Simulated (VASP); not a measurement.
# Ta2H (P4/mmm) in VASP: notebook

Runs on Ta2H. Level: PBE. Tasks: single point, relaxation of cell and atoms.

Program: VASP 6.6.1. These are calculated values, not measurements. Logs are shortened: lines on timing, memory, paths and dates and some standing lists are left out, and cuts for length are marked.

### Step 1. The cell of the first run

It takes space group P4/mmm (No. 123, tetragonal). Conventional cell: a = 2.761 Å, b = 2.761 Å, c = 5.515 Å, α = 90.00°, β = 90.00°, γ = 90.00°. Ta (site symmetry 4mm) has 4 H at 2.39 Å and 6 Ta at 2.75 to 2.77 Å within 3.2 Å. Within 3.2 Å of H (site symmetry 4/mmm) lie 8 Ta at 2.39 Å and 4 H at 2.76 Å.

### Step 2. Single point, PBE

Input file INCAR:

```
SYSTEM = Ta2H
ALGO = Normal
EDIFF = 1E-7
ENCUT = 520
GGA = PE
ISIF = 2
ISMEAR = 0
LASPH = .True.
LCHARG = .False.
LREAL = .False.
LWAVE = .False.
NBANDS = 18
NELM = 100
PREC = Accurate
SIGMA = 0.1
```

Input file KPOINTS:

```
k-points
0
Gamma
  16 16 8
  0 0 0
```

Input file POSCAR:

```
Ta2H
1.0
    2.7608097085      0.0000000000      0.0000000000
    0.0000000000      2.7608097085      0.0000000000
    0.0000000000      0.0000000000      5.5153076883
Ta H
2 1
Direct
    0.5000000000      0.5000000000      0.2507638902
    0.5000000000      0.5000000000      0.7492361098
    0.0000000000      0.0000000000      0.0000000000
```

Potentials or basis: VASP PAW PBE potentials, release 64 (Ta_pv, H).

The run is started by

```
> cat potpaw_PBE.64/Ta_pv/POTCAR potpaw_PBE.64/H/POTCAR > POTCAR
> mpirun -np 1 vasp_std > vasp.out
```

OUTCAR:

```text
SYSTEM = Ta2H
   EDIFF = 1E-7
   ENCUT = 520
   GGA = PE
   ISIF = 2
   ISMEAR = 0
   LASPH = .True.
   LREAL = .False.
   NELM = 100
   PREC = Accurate

 ion  position               nearest neighbor table
   1  0.500  0.500  0.251-   2 2.75   2 2.77
   2  0.500  0.500  0.749-   1 2.75   1 2.77
   3  0.000  0.000  0.000-

  LATTYP: Found a simple tetragonal cell.
 ALAT       =     2.7608097085
 C/A-ratio  =     1.9977138125

  Lattice vectors:

 A1 = (   2.7608097085,   0.0000000000,   0.0000000000)
 A2 = (   0.0000000000,   2.7608097085,   0.0000000000)
 A3 = (   0.0000000000,   0.0000000000,   5.5153076883)

Analysis of symmetry for initial positions (statically):
=====================================================================
 Subroutine PRICEL returns:
 Original cell was already a primitive cell.

 Routine SETGRP: Setting up the symmetry group for a
 simple tetragonal supercell.

 Subroutine GETGRP returns: Found 16 space group operations
 (whereof 16 operations were pure point group operations)
 out of a pool of 16 trial point group operations.

The static configuration has the point symmetry D_4h.

Analysis of symmetry for dynamics (positions and initial velocities):
=====================================================================
 Subroutine PRICEL returns:
 Original cell was already a primitive cell.

 Routine SETGRP: Setting up the symmetry group for a
 simple tetragonal supercell.

 Subroutine GETGRP returns: Found 16 space group operations
 (whereof 16 operations were pure point group operations)
 out of a pool of 16 trial point group operations.

The dynamic configuration has the point symmetry D_4h.

 Subroutine INISYM returns: Found 16 space group operations
 (whereof 16 operations are pure point group operations),
 and found     1 'primitive' translations

----------------------------------------------------------------------------------------

                                     Primitive cell

  volume of cell :      42.0381

  direct lattice vectors                    reciprocal lattice vectors
     2.760809709  0.000000000  0.000000000     0.362212577  0.000000000  0.000000000
     0.000000000  2.760809709  0.000000000     0.000000000  0.362212577  0.000000000
     0.000000000  0.000000000  5.515307688     0.000000000  0.000000000  0.181313547

  length of vectors
     2.760809709  2.760809709  5.515307688     0.362212577  0.362212577  0.181313547

  position of ions in fractional coordinates (direct lattice)
     0.500000000  0.500000000  0.250763890
     0.500000000  0.500000000  0.749236110
     0.000000000  0.000000000  0.000000000

  ion indices of the primitive-cell ions
   primitive index   ion index
                 1           1
                 2           2
                 3           3

----------------------------------------------------------------------------------------

 KPOINTS: k-points

Automatic generation of k-mesh.
 Grid dimensions read from file:
 generate k-points for:   16   16    8

 Generating k-lattice:

  Cartesian coordinates                     Fractional coordinates (reciprocal lattice)
     0.022638286  0.000000000  0.000000000     0.062500000  0.000000000  0.000000000
     0.000000000  0.022638286  0.000000000     0.000000000  0.062500000  0.000000000
     0.000000000  0.000000000  0.022664193     0.000000000  0.000000000  0.125000000

  Length of vectors
     0.022638286  0.022638286  0.022664193

  Shift w.r.t. Gamma in fractional coordinates (k-lattice)
     0.000000000  0.000000000  0.000000000

 Subroutine IBZKPT returns following result:
 ===========================================

 Found    225 irreducible k-points:

 Following reciprocal coordinates:
            Coordinates               Weight
  0.000000  0.000000  0.000000      1.000000
  0.062500  0.000000  0.000000      4.000000
  0.125000  0.000000  0.000000      4.000000
  0.187500  0.000000  0.000000      4.000000
  0.250000  0.000000  0.000000      4.000000
  0.312500  0.000000  0.000000      4.000000
[... 16 lines left out ...]
  0.437500  0.125000  0.000000      8.000000
  0.500000  0.125000  0.000000      4.000000
 [... further k-points ...]
   k-points           NKPTS =    225   k-points in BZ     NKDIM =    225   number of bands    NBANDS=     18
   number of dos      NEDOS =    301   number of ions     NIONS =      3
   total plane-waves  NPLWV =  24192
   dimension x,y,z NGX =    24 NGY =   24 NGZ =   42
   dimension x,y,z NGXF=    48 NGYF=   48 NGZF=   84
   ions per type =               2   1
   NGX,Y,Z   is equivalent  to a cutoff of  14.45, 14.45, 12.66 a.u.
   NGXF,Y,Z  is equivalent  to a cutoff of  28.90, 28.90, 25.32 a.u.
 SYSTEM =  Ta2H
   PREC   = accura    normal or accurate (medium, high low for compatibility)
   ISTART =      0    job   : 0-new  1-cont  2-samecut
   ICHARG =      2    charge: 1-file 2-atom 10-const
   ISPIN  =      1    spin polarized calculation?
   LNONCOLLINEAR =      F non collinear calculations
   LSORBIT =      F    spin-orbit coupling
   LASPH  =      T    aspherical Exc in radial PAW
   ENCUT  =  520.0 eV  38.22 Ry    6.18 a.u.   5.13  5.13 10.25*2*pi/ulx,y,z
   NELM   =    100;   NELMIN=  2; NELMDL= -5     # of ELM steps
   EDIFF  = 0.1E-06   stopping-criterion for ELM
   LREAL  =      F    real-space projection
   EDIFFG = 0.1E-05   stopping-criterion for IOM
   NSW    =      0    number of steps for IOM
   IBRION =     -1    ionic relax: 0-MD 1-quasi-New 2-CG
   NFREE  =      0    steps in history (QN), initial steepest desc. (CG)
   ISIF   =      2    stress and relaxation
   ISYM   =      2    0-nonsym 1-usesym 2-fastsym
   POTIM  = 0.5000    time-step for ionic-motion
   TEBEG  =    0.0;   TEEND  =   0.0 temperature during run
   PSTRESS=    0.0 pullay stress
   NELECT =      23.0000    total number of electrons
   NUPDOWN=      -1.0000    fix difference up-down
   EMIN   =  10.00;   EMAX   =-10.00  energy-range for DOS
   EFERMI =   0.00;   METHOD = LEGACY
   ISMEAR =     0;   SIGMA  =   0.10  broadening in eV -4-tet -1-fermi 0-gaus
   EFERMI_NEDOS =   21; number of points for ismear=-14 and -15
   IALGO  =     38    algorithm
   IMIX   =      4    mixing-type and parameters
     AMIX     =   0.40;   BMIX     =  1.00
     AMIX_MAG =   1.60;   BMIX_MAG =  1.00
  volume/ion in A,a.u.               =      14.01        94.56
  Fermi-wavevector in a.u.,A,eV,Ry     =   1.338967  2.530281 24.392969  1.792833
  Thomas-Fermi vector in A             =   2.467396
   LORBIT       =      0    0 simple, 1 ext, 2 COOP (PROOUT), +10 PAW based schemes
   GGA     = PE    functional components
   LHFCALC =     F    Hartree Fock is set to
   AEXX    =    0.0000 exact exchange contribution
   IVDW    =     0    specifies the selected vdW correction
   LEPSILON=     F    determine dielectric tensor
   LRPA    =     F    only Hartree local field effects (RPA)
 non-spin polarized calculation
 Gauss-broadening in eV      SIGMA  =   0.10
  energy-cutoff  :      520.00
  volume of cell :       42.04
 maximum number of plane-waves:      1173
 NGX is ok and might be reduce to    24
   NGX = 11   NGY = 11   NGZ = 21

 number of electron      23.0000001 magnetization

 Free energy of the ion-electron system (eV)
  ---------------------------------------------------
  ext. energy  EPLUGINS =         0.00000000
  ---------------------------------------------------
  free energy    TOTEN  =       -24.93255715 eV

  energy without entropy =      -24.92343868  energy(sigma->0) =      -24.92799791

 E-fermi :   5.2880     XC(G=0): -12.0304

 val. band max:        5.2742932042   @ k =   0.3750   0.3750   0.3750
 cond. band min:       5.2898506157   @ k =   0.2500   0.0000   0.2500
 fundamental gap:      0.0155574115
 Fermi energy:         5.2879681084

 k-point     1 :       0.0000    0.0000    0.0000
  band No.  band energies     occupation
      1     -29.6886      2.00000
      2     -28.5752      2.00000
      3     -28.5752      2.00000
      4     -28.5515      2.00000
      5     -28.4716      2.00000
      6     -28.4716      2.00000
[... 10 lines left out ...]
     17      10.7999      0.00000
     18      11.1886      0.00000

 k-point     2 :       0.0625    0.0000    0.0000
  band No.  band energies     occupation
      1     -29.6826      2.00000
      2     -28.6215      2.00000
      3     -28.5713      2.00000
      4     -28.5477      2.00000
      5     -28.5153      2.00000
      6     -28.4680      2.00000
[... 10 lines left out ...]
     17      10.8135      0.00000
     18      11.0122      0.00000

 k-point     3 :       0.1250    0.0000    0.0000
  band No.  band energies     occupation
      1     -29.6656      2.00000
      2     -28.7518      2.00000
      3     -28.6384      2.00000
      4     -28.5603      2.00000
      5     -28.5366      2.00000
      6     -28.4576      2.00000
[... 10 lines left out ...]
     17      10.5382      0.00000
     18      10.8604      0.00000

 k-point     4 :       0.1875    0.0000    0.0000
  band No.  band energies     occupation
      1     -29.6399      2.00000
      2     -28.9423      2.00000
      3     -28.8187      2.00000
      4     -28.5437      2.00000
      5     -28.5201      2.00000
      6     -28.4420      2.00000
[... 375 lines left out ...]
      4     -28.6560      2.00000
      5     -28.5492      2.00000
      6     -28.4500      2.00000
[... 10 lines left out ...]
     17      10.4860      0.00000
     18      10.5154      0.00000

 k-point    23 :       0.4375    0.1250    0.0000
  band No.  band energies     occupation
      1     -29.6397      2.00000
      2     -29.5142      2.00000
      3     -29.4829      2.00000
      4     -28.6438      2.00000
      5     -28.5378      2.00000
      6     -28.4389      2.00000
[... 10 lines left out ...]
     17      10.5462      0.00000
     18      11.0159      0.00000

 k-point    24 :       0.5000    0.1250    0.0000
  band No.  band energies     occupation
      1     -29.6792      2.00000
      2     -29.5207      2.00000
      3     -29.5081      2.00000
      4     -28.6395      2.00000
      5     -28.5339      2.00000
      6     -28.4350      2.00000
[... 10 lines left out ...]
     17      11.1959      0.00000
     18      11.2013      0.00000

 [... further k-points ...]

------------------------ aborting loop because EDIFF is reached ----------------------------------------

  FORCE on cell =-STRESS in cart. coord.  units (eV):
  Direction    XX          YY          ZZ          XY          YZ          ZX
  --------------------------------------------------------------------------------------
  -------------------------------------------------------------------------------------
  Total        0.0257501      0.0257501      0.0246985      0.0000000      0.0000000      0.0000000
  in kB        0.9814002      0.9814002      0.9413237      0.0000000      0.0000000      0.0000000
  external PRESSURE =       0.9680414 kB  Pullay stress =       0.0000000 kB

 VOLUME and BASIS-vectors are now :
 -----------------------------------------------------------------------------
  energy-cutoff  :      520.00
  volume of cell :       42.04
      direct lattice vectors                 reciprocal lattice vectors
     2.760809709  0.000000000  0.000000000     0.362212577  0.000000000  0.000000000
     0.000000000  2.760809709  0.000000000     0.000000000  0.362212577  0.000000000
     0.000000000  0.000000000  5.515307688     0.000000000  0.000000000  0.181313547

 POSITION                                       TOTAL-FORCE (eV/Angst)
 -----------------------------------------------------------------------------------
      1.38040      1.38040      1.38304         0.000000      0.000000      0.004428
      1.38040      1.38040      4.13227        -0.000000      0.000000     -0.004428
      0.00000      0.00000      0.00000         0.000000     -0.000000      0.000000
 -----------------------------------------------------------------------------------
    total drift:                                0.000000     -0.000000     -0.000000

  FREE ENERGIE OF THE ION-ELECTRON SYSTEM (eV)
  ---------------------------------------------------
  free  energy   TOTEN  =       -24.9325571466 eV

  energy  without entropy=      -24.9234386815  energy(sigma->0) =      -24.92799791
```

Run time: 54 s. Hardware: 1 thread of Intel Xeon 6975P-C (Granite Rapids), shared host; peak memory 0.27 GiB.

What came out:

| Property | Result |
| --- | --- |
| Free energy | -24.9326 eV |
| Pressure | 0.1 GPa |
| Largest force | 0.004 eV/Å |

Forces on the atoms (eV/Å):
```
Ta   0.000  0.000  0.004
Ta   0.000  0.000 -0.004
H    0.000  0.000  0.000
```

Levels at points of the mesh, in eV from the Fermi level:
| k point | band 7 | band 8 | band 9 | band 10 | band 11 | band 12 | band 13 | band 14 | band 15 | band 16 |
| --- | --- | --- | --- | --- | --- | --- | --- | --- | --- | --- |
| (0.00, 0.00, 0.00) | -9.67 | -4.54 | -3.06 | -3.04 | -2.83 | -2.06 | 1.71 | 1.71 | 5.49 | 5.51 |
| (0.50, 0.00, 0.00) | -6.98 | -4.56 | -2.34 | -2.05 | -1.92 | 1.68 | 1.71 | 2.58 | 2.58 | 3.90 |
| (0.50, 0.50, 0.00) | -6.51 | -3.05 | -3.05 | -3.02 | -1.92 | 0.91 | 2.60 | 2.60 | 3.89 | 3.89 |
| (0.00, 0.00, 0.50) | -9.01 | -6.27 | -2.61 | -2.56 | -2.08 | -1.39 | 3.07 | 3.07 | 3.37 | 3.37 |
| (0.50, 0.00, 0.50) | -6.73 | -3.22 | -2.82 | -2.79 | -0.18 | 0.21 | 2.05 | 2.19 | 2.29 | 2.65 |
| (0.50, 0.50, 0.50) | -6.26 | -3.87 | -1.63 | -1.63 | -0.95 | -0.95 | 1.35 | 1.61 | 2.24 | 8.15 |

Caveat: spin-orbit coupling is left out, which moves the levels of the heavy elements.

(Part 1 of 2 ends here.)
